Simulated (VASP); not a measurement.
# Al16NiN16 (a cell with a defect) in VASP: single point with PBE

Aim: the single point of Al16NiN16 (a cell with a defect) with PBE.

All numbers are computed with VASP 6.6.1; they aren't measurements. Logs are shortened: lines on timing, memory, paths and dates and some standing lists are left out, and cuts for length are marked.

**1. The cell of the first run**

The cell holds a defect, 33 atoms: a = 6.260 Å, b = 6.260 Å, c = 10.035 Å, α = 90.00°, β = 90.00°, γ = 120.00°.

**2. Single point, PBE, collinear spin, ferromagnetic start**

Contents of INCAR:

```
PREC = Accurate
ENCUT = 520
EDIFF = 1E-6
ISMEAR = -1
SIGMA = 0.01
LREAL = Auto
LASPH = T
NELM = 200
ALGO = Normal
ISIF = 2
LWAVE = F
LCHARG = T
ISPIN = 2
MAGMOM = 0 0 0 0 0 0 0 0 0 0 0 0 0 0 0 0 0.01 0.06 0 0 0 0.12 0 0 0.06 0.01 0 0 0.01 0.07 0 0 0.6
LORBIT = 11
NUPDOWN = 1.0
LMAXMIX = 4
GGA = PE
LELF = T
LVHAR = T
NBANDS = 95
NELECT = 137.0
GGA_COMPAT = F
```

Contents of KPOINTS:

```
Automatic mesh
0
Gamma
  1 1 1
```

Contents of POSCAR:

```
Al16NiN16
1.0
    6.2595139100      0.0000000600      0.0000000000
   -3.1297570100      5.4208980300      0.0000000000
    0.0000000000      0.0000000000     10.0348065900
Al N Ni
16 16 1
Direct
    0.3494178689      0.1711391681      0.2619391790
    0.1660645617      0.3315699687      0.5016991563
    0.3300675119      0.1648518336      0.7483293208
    0.1628606606      0.3383385889      0.9881241767
    0.3361801283      0.6627805873      0.2518710229
    0.1679631585      0.8302864147      0.5020586052
    0.3338596020      0.6644825193      0.7426780908
    0.1717698324      0.8234130148      0.9863220493
    0.8263470025      0.1733417499      0.2590176479
    0.6656918509      0.3320945995      0.5067814665
    0.8302035083      0.1671824383      0.7467022840
    0.6627103464      0.3338551934      0.9993131318
    0.8281952246      0.6492496134      0.2616727065
    0.6671233434      0.8323556236      0.5014719472
    0.8321366327      0.6665347568      0.7478063411
    0.6610531826      0.8344704024      0.9879102214
    0.3341516584      0.1647201211      0.4489844383
    0.1660814262      0.3350186593      0.1938067249
    0.3282893847      0.1637638220      0.9439661756
    0.1638098809      0.3305177445      0.6931047388
    0.3349300751      0.6638127041      0.4439523532
    0.1758814776      0.8220080815      0.1946754013
    0.3356043917      0.6633020876      0.9337293067
    0.1661348194      0.8314096604      0.6944721792
    0.8316216150      0.1670516481      0.4475314955
    0.6661271469      0.3323980547      0.1941334875
    0.8265960017      0.1706506828      0.9374701860
    0.6628067546      0.3335093098      0.6960305550
    0.8335853046      0.6636370819      0.4489213578
    0.6667622328      0.8334386544      0.1945935861
    0.8322432630      0.6665978460      0.9420547287
    0.6675911141      0.8340071949      0.6927126036
    0.0093453393     -0.0073519185      0.1339769718
```

Potentials or basis: VASP PAW PBE potentials, release 64 (Al, N, Ni).

Started as:

```console
$ cat potpaw_PBE.64/Al/POTCAR potpaw_PBE.64/N/POTCAR potpaw_PBE.64/Ni/POTCAR > POTCAR
$ mpirun -np 1 vasp_gam > vasp.out
```

OUTCAR:

```text
PREC = Accurate
   ENCUT = 520
   EDIFF = 1E-6
   ISMEAR = -1
   LREAL = Auto
   LASPH = T
   NELM = 200
   ISIF = 2
   ISPIN = 2
   LORBIT = 11
   NUPDOWN = 1.0
   GGA = PE
   NELECT = 137.0

 ion  position               nearest neighbor table
   1  0.349  0.171  0.262-  26 1.85  17 1.88  18 2.00  22 2.01  33 2.25   9 2.98  13 2.99  10 3.00
                             6 3.04   2 3.04   5 3.12  12 3.14   5 3.14  13 3.26   9 3.28   8 3.35
   2  0.166  0.332  0.502-  17 1.89  21 1.89  25 1.89  20 1.92   7 3.02   1 3.04   9 3.05   3 3.06
                            11 3.06   5 3.08   6 3.12  14 3.12  10 3.13  10 3.13  14 3.14   6 3.14
   3  0.330  0.165  0.748-  28 1.88  20 1.88  24 1.89  19 1.96   8 3.02  10 3.03   4 3.03   2 3.06
                             6 3.07  12 3.10   7 3.12  15 3.12  11 3.12  11 3.14  15 3.14   7 3.14
   4  0.163  0.338  0.988-  23 1.85  27 1.89  19 1.90  18 2.06  33 2.38   8 3.01  11 3.02   7 3.03
                             3 3.03  16 3.11  12 3.12  12 3.14  16 3.15   5 3.18   8 3.25   9 3.27
   5  0.336  0.663  0.252-  22 1.82  18 1.87  30 1.88  21 1.93  14 3.08   2 3.08   6 3.10   1 3.12
                            13 3.12   9 3.13   9 3.13  13 3.14   1 3.14   4 3.18  16 3.18   8 3.19
   6  0.168  0.830  0.502-  29 1.89  17 1.89  21 1.90  24 1.93   7 3.01  13 3.04   1 3.04  15 3.07
                             3 3.07   5 3.10   2 3.12  14 3.12  10 3.13  10 3.13  14 3.14   2 3.14
   7  0.334  0.664  0.743-  32 1.88  24 1.88  20 1.88  23 1.92   8 3.00   6 3.01   2 3.02  14 3.02
                             4 3.03  16 3.03  15 3.11   3 3.12  11 3.13  11 3.13   3 3.14  15 3.15
   8  0.172  0.823  0.986-  23 1.83  31 1.90  19 1.90  22 2.09  33 2.33   7 3.00   4 3.01  15 3.02
                             3 3.02  16 3.03  12 3.13  12 3.14   5 3.19  16 3.23   4 3.25  13 3.33
   9  0.826  0.173  0.259-  26 1.85  25 1.89  30 1.95  18 1.96  33 2.34  13 2.97   1 2.98  10 3.03
[... 19 lines left out ...]
  21  0.335  0.664  0.444-  14 1.89   2 1.89   6 1.90   5 1.93
  22  0.176  0.822  0.195-   5 1.82  33 1.93  13 2.00   1 2.01   8 2.09
  23  0.336  0.663  0.934-   8 1.83   4 1.85  16 1.85   7 1.92
  24  0.166  0.831  0.694-   7 1.88   3 1.89  15 1.89   6 1.93
  25  0.832  0.167  0.448-  10 1.89   9 1.89   2 1.89  14 1.89
  26  0.666  0.332  0.194-  13 1.85   1 1.85   9 1.85  12 1.96
  27  0.827  0.171  0.937-  12 1.88  16 1.89   4 1.89  11 1.91
  28  0.663  0.334  0.696-   3 1.88  15 1.88  11 1.88  10 1.90
  29  0.834  0.664  0.449-  13 1.88  10 1.89   6 1.89  14 1.89
  30  0.667  0.833  0.195-   5 1.88   9 1.95  33 1.96  13 1.99  16 2.07
  31  0.832  0.667  0.942-  12 1.89  16 1.89   8 1.90  15 1.95
  32  0.668  0.834  0.693-   7 1.88  15 1.88  11 1.89  14 1.92
  33  0.009  0.993  0.134-  22 1.93  18 1.95  30 1.96   1 2.25  13 2.26   8 2.33   9 2.34   4 2.38
                            16 2.39

  LATTYP: Found a hexagonal cell.
 ALAT       =     6.2595139100
 C/A-ratio  =     1.6031287308

  Lattice vectors:

 A1 = (   6.2595139100,   0.0000000600,   0.0000000000)
 A2 = (  -3.1297570100,   5.4208980300,   0.0000000000)
 A3 = (   0.0000000000,   0.0000000000,  10.0348065900)

Analysis of symmetry for initial positions (statically):
=====================================================================
 Subroutine PRICEL returns:
 Original cell was already a primitive cell.

 Routine SETGRP: Setting up the symmetry group for a
 hexagonal supercell.

 Subroutine GETGRP returns: Found  1 space group operations
 (whereof  1 operations were pure point group operations)
 out of a pool of 24 trial point group operations.

The static configuration has the point symmetry C_1 .

Analysis of symmetry for dynamics (positions and initial velocities):
=====================================================================
 Subroutine PRICEL returns:
 Original cell was already a primitive cell.

 Routine SETGRP: Setting up the symmetry group for a
 hexagonal supercell.

 Subroutine GETGRP returns: Found  1 space group operations
 (whereof  1 operations were pure point group operations)
 out of a pool of 24 trial point group operations.

The dynamic configuration has the point symmetry C_1 .

Analysis of structural, dynamic, and magnetic symmetry:
=====================================================================
 Subroutine PRICEL returns:
 Original cell was already a primitive cell.

 Routine SETGRP: Setting up the symmetry group for a
 hexagonal supercell.

 Subroutine GETGRP returns: Found  1 space group operations
 (whereof  1 operations were pure point group operations)
[... 130 lines left out ...]
 SYSTEM =  unknown system
   PREC   = accura    normal or accurate (medium, high low for compatibility)
   ISTART =      0    job   : 0-new  1-cont  2-samecut
   ICHARG =      2    charge: 1-file 2-atom 10-const
   ISPIN  =      2    spin polarized calculation?
   LNONCOLLINEAR =      F non collinear calculations
   LSORBIT =      F    spin-orbit coupling
   LASPH  =      T    aspherical Exc in radial PAW
   ENCUT  =  520.0 eV  38.22 Ry    6.18 a.u.  11.64 11.64 18.66*2*pi/ulx,y,z
   NELM   =    200;   NELMIN=  2; NELMDL= -5     # of ELM steps
   EDIFF  = 0.1E-05   stopping-criterion for ELM
   LREAL  =      T    real-space projection
   EDIFFG = 0.1E-04   stopping-criterion for IOM
   NSW    =      0    number of steps for IOM
   IBRION =     -1    ionic relax: 0-MD 1-quasi-New 2-CG
   NFREE  =      0    steps in history (QN), initial steepest desc. (CG)
   ISIF   =      2    stress and relaxation
   ISYM   =      2    0-nonsym 1-usesym 2-fastsym
   POTIM  = 0.5000    time-step for ionic-motion
   TEBEG  =    0.0;   TEEND  =   0.0 temperature during run
   PSTRESS=    0.0 pullay stress
   NELECT =     137.0000    total number of electrons
   NUPDOWN=       1.0000    fix difference up-down
   EMIN   =  10.00;   EMAX   =-10.00  energy-range for DOS
   EFERMI =   0.00;   METHOD = LEGACY
   ISMEAR =    -1;   SIGMA  =   0.01  broadening in eV -4-tet -1-fermi 0-gaus
   EFERMI_NEDOS =   21; number of points for ismear=-14 and -15
   IALGO  =     38    algorithm
   IMIX   =      4    mixing-type and parameters
     AMIX     =   0.40;   BMIX     =  1.00
     AMIX_MAG =   1.60;   BMIX_MAG =  1.00
  volume/ion in A,a.u.               =      10.32        69.63
  Fermi-wavevector in a.u.,A,eV,Ry     =   1.208578  2.283882 19.873501  1.460661
  Thomas-Fermi vector in A             =   2.344182
   LORBIT       =     11    0 simple, 1 ext, 2 COOP (PROOUT), +10 PAW based schemes
   GGA     = PE    functional components
   LHFCALC =     F    Hartree Fock is set to
   AEXX    =    0.0000 exact exchange contribution
   IVDW    =     0    specifies the selected vdW correction
   LEPSILON=     F    determine dielectric tensor
   LRPA    =     F    only Hartree local field effects (RPA)
 spin polarized calculation
  energy-cutoff  :      520.00
  volume of cell :      340.50
 maximum number of plane-waves:      4582
 NGX is ok and might be reduce to    48

 number of electron     137.0000003 magnetization       0.9999994

 Free energy of the ion-electron system (eV)
  ---------------------------------------------------
  ext. energy  EPLUGINS =         0.00000000
  ---------------------------------------------------
  free energy    TOTEN  =      -237.53656820 eV

  energy without entropy =     -237.53656363  energy(sigma->0) =     -237.53656591

 E-fermi :   8.0955     XC(G=0): -10.9616

 val. band max:        7.9869954619   @ k =   0.0000   0.0000   0.0000
 cond. band min:       8.2040910258   @ k =   0.0000   0.0000   0.0000
 fundamental gap:      0.2170955639
 Fermi energy:         7.9993641318

 spin component 1

 k-point     1 :       0.0000    0.0000    0.0000
  band No.  band energies     occupation
      1      -8.7506      1.00000
      2      -7.9001      1.00000
      3      -7.7758      1.00000
      4      -6.9479      1.00000
      5      -6.8565      1.00000
      6      -6.8050      1.00000
[... 72 lines left out ...]
     79      12.2606      0.00000
     80      12.2843      0.00000
 Fermi energy:         8.0955432509

 spin component 2

 k-point     1 :       0.0000    0.0000    0.0000
  band No.  band energies     occupation
      1      -8.7146      1.00000
      2      -7.8623      1.00000
      3      -7.7659      1.00000
      4      -6.8369      1.00000
      5      -6.8042      1.00000
      6      -6.7692      1.00000
[... 72 lines left out ...]
     79      12.2780      0.00000
     80      12.2915      0.00000
 [bands above 80 left out]

------------------------ aborting loop because EDIFF is reached ----------------------------------------

  FORCE on cell =-STRESS in cart. coord.  units (eV):
  Direction    XX          YY          ZZ          XY          YZ          ZX
  --------------------------------------------------------------------------------------
  -------------------------------------------------------------------------------------
  Total       14.1638435     12.5757511    -18.3856348     -2.6368877     -0.5040821      1.5595404
  in kB       66.6455023     59.1730097    -86.5104070    -12.4074165     -2.3718707      7.3381463
  external PRESSURE =      13.1027017 kB  Pullay stress =       0.0000000 kB

 VOLUME and BASIS-vectors are now :
 -----------------------------------------------------------------------------
  energy-cutoff  :      520.00
  volume of cell :      340.50
      direct lattice vectors                 reciprocal lattice vectors
     6.259513910  0.000000060  0.000000000     0.159756813  0.092235641  0.000000000
    -3.129757010  5.420898030  0.000000000    -0.000000002  0.184471279  0.000000000
     0.000000000  0.000000000 10.034806590     0.000000000  0.000000000  0.099653141

 POSITION                                       TOTAL-FORCE (eV/Angst)
 -----------------------------------------------------------------------------------
      1.65156      0.92773      2.62851         0.001764      0.005425     -0.000675
      0.00175      1.79741      5.03445        -0.001562     -0.005305      0.004949
      1.55012      0.89364      7.50934        -0.002312      0.000454      0.000316
     -0.03949      1.83410      9.91564         0.003794      0.002887     -0.005652
      0.02998      3.59287      2.52748         0.014592     -0.002766      0.007528
     -1.54723      4.50090      5.03806        -0.001309      0.001661      0.006611
[... 25 lines left out ...]
      1.56856      4.52107      6.95124        -0.000179      0.000847     -0.002310
     -3.04825      5.38104      1.34443        -0.010230     -0.003923     -0.006252
 -----------------------------------------------------------------------------------
    total drift:                               -0.007953     -0.003888     -0.000857

  FREE ENERGIE OF THE ION-ELECTRON SYSTEM (eV)
  ---------------------------------------------------
  free  energy   TOTEN  =      -237.5365682043 eV

  energy  without entropy=     -237.5365636256  energy(sigma->0) =     -237.53656591

 total charge

# of ion       s       p       d       tot
------------------------------------------
    1        0.346   0.445   0.000   0.790
    2        0.337   0.438   0.000   0.775
    3        0.335   0.437   0.000   0.773
    4        0.334   0.439   0.000   0.773
    5        0.333   0.430   0.000   0.763
    6        0.336   0.436   0.000   0.772
[... 25 lines left out ...]
   32        1.195   2.687   0.000   3.882
   33        0.481   0.692   8.660   9.832
--------------------------------------------------
tot         25.012  50.487   8.660  84.159

 magnetization (x)

# of ion       s       p       d       tot
------------------------------------------
    1       -0.000   0.000   0.000   0.000
    2       -0.000   0.000   0.000   0.000
    3        0.001   0.002   0.000   0.003
    4       -0.001  -0.000   0.000  -0.001
    5       -0.000   0.006   0.000   0.006
    6       -0.000  -0.000   0.000  -0.000
[... 25 lines left out ...]
   32       -0.000  -0.000   0.000  -0.000
   33       -0.001   0.022   0.622   0.644
--------------------------------------------------
tot          0.005   0.282   0.622   0.909
```

Wall time 6.3 min (1 thread of Intel Xeon 8259CL, shared host); peak memory 0.57 GiB.

Results:

| Property | Result |
| --- | --- |
| Free energy | -237.5366 eV |
| Largest force | 0.034 eV/Å |
| Net moment | 1.00 μB per cell |
| Site moments | Al +0.00, -0.00, +0.01 (each value once); N +0.00, +0.07, +0.03, -0.00, +0.04, +0.08 (each value once); Ni +0.64 μB |
| Valence electrons inside the program's atomic spheres | Al 0.79, 0.78, 0.77, 0.76 (each value once); N 3.88, 3.81, 3.85, 3.87, 3.82, 3.92, 3.90, 3.89, 3.86 (each value once); Ni 9.83 |

Forces in eV/Å, atoms in the order of the input:
```
Al   0.002  0.005 -0.001
Al  -0.002 -0.005  0.005
Al  -0.002  0.000  0.000
Al   0.004  0.003 -0.006
Al   0.015 -0.003  0.008
Al  -0.001  0.002  0.007
Al   0.002 -0.005  0.001
Al   0.000  0.000 -0.003
Al  -0.006  0.000 -0.008
Al   0.004 -0.002  0.002
Al   0.001  0.000 -0.006
Al  -0.006  0.004 -0.002
Al  -0.011 -0.001 -0.004
Al   0.002  0.003  0.000
Al  -0.003  0.002  0.005
Al   0.001 -0.005  0.003
N    0.000  0.001 -0.001
N   -0.006  0.033  0.008
N    0.007  0.003  0.003
N   -0.001  0.001  0.000
N    0.002 -0.001 -0.006
N    0.021 -0.015 -0.014
N    0.001 -0.001  0.009
N    0.000  0.000 -0.003
N    0.000  0.000 -0.002
N    0.004  0.000  0.000
N    0.004  0.000  0.013
N    0.001 -0.001  0.001
N   -0.001  0.000 -0.001
N   -0.022 -0.008  0.002
N    0.003 -0.006  0.000
N    0.000  0.001 -0.002
Ni  -0.010 -0.004 -0.006
```

Caveat: the k points lie up to 1.16 Å⁻¹ apart, too coarse for converged energies, forces and pressures; the cell carries a net charge on a neutralising background, which shifts energy and pressure; the cell is charged against a uniform background, so pressure and absolute levels hang on convention; the total moment is fixed, so each spin has its own Fermi level and the state may be an excited one.
